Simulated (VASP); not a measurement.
A run of VASP 6.6.1:

Contents of INCAR:

```
SYSTEM = TaRu2
PREC     = Accurate       ! precision mode
ENCUT    = 500            ! plane-wave cutoff, eV
EDIFF    = 1E-6           ! SCF threshold, eV
ISMEAR   = -5             ! smearing method
SIGMA    = 0.1            ! smearing width, eV
LREAL    = .FALSE.        ! projectors in reciprocal space
LASPH    = .TRUE.         ! aspherical terms in the spheres
NELM     = 120            ! most SCF steps
ALGO     = Normal         ! electronic algorithm
ISIF     = 2              ! what is computed and relaxed
LWAVE    = .FALSE.        ! write WAVECAR
LCHARG   = .TRUE.         ! write CHGCAR
GGA      = PE             ! functional
IVDW     = 12             ! dispersion correction
LELF     = .TRUE.         ! ELF
LVHAR    = .TRUE.       
NBANDS   = 48             ! bands
GGA_COMPAT= .FALSE.
```

The input KPOINTS:

```
regular mesh
0
G
  12 12 12
  0 0 0
```

The input POSCAR:

```
TaRu2
1.0
    2.4379299447      1.4075395098      4.4269321977
   -2.4379299447      1.4075395098      4.4269321977
    0.0000000000     -2.8150790197      4.4269321977
Ta Ru
2 4
Direct
    0.1597050201      0.1597050201      0.1597050201
    0.8402949799      0.8402949799      0.8402949799
    0.5000000000      0.5000000000      0.5000000000
    0.3466829039      0.0000000000      0.6533170961
    0.6533170961      0.3466829039      0.0000000000
    0.0000000000      0.6533170961      0.3466829039
```

Potentials or basis: VASP PAW PBE potentials, release 64 (Ta_pv, Ru_pv).

Run with:

```bash
$ cat potpaw_PBE.64/Ta_pv/POTCAR potpaw_PBE.64/Ru_pv/POTCAR > POTCAR
$ mpirun -np 1 vasp_std > vasp.out
```

Hardware: 1 thread of Intel(R) Xeon(R) Platinum 8559C (Emerald Rapids) (shared host).

Question: Estimate the wall time of this run.

Answer: It took 11 min on 1 thread of Intel(R) Xeon(R) Platinum 8559C (Emerald Rapids) (shared host), peak memory 0.69 GiB. Counts: scf iterations 15, k points 189.
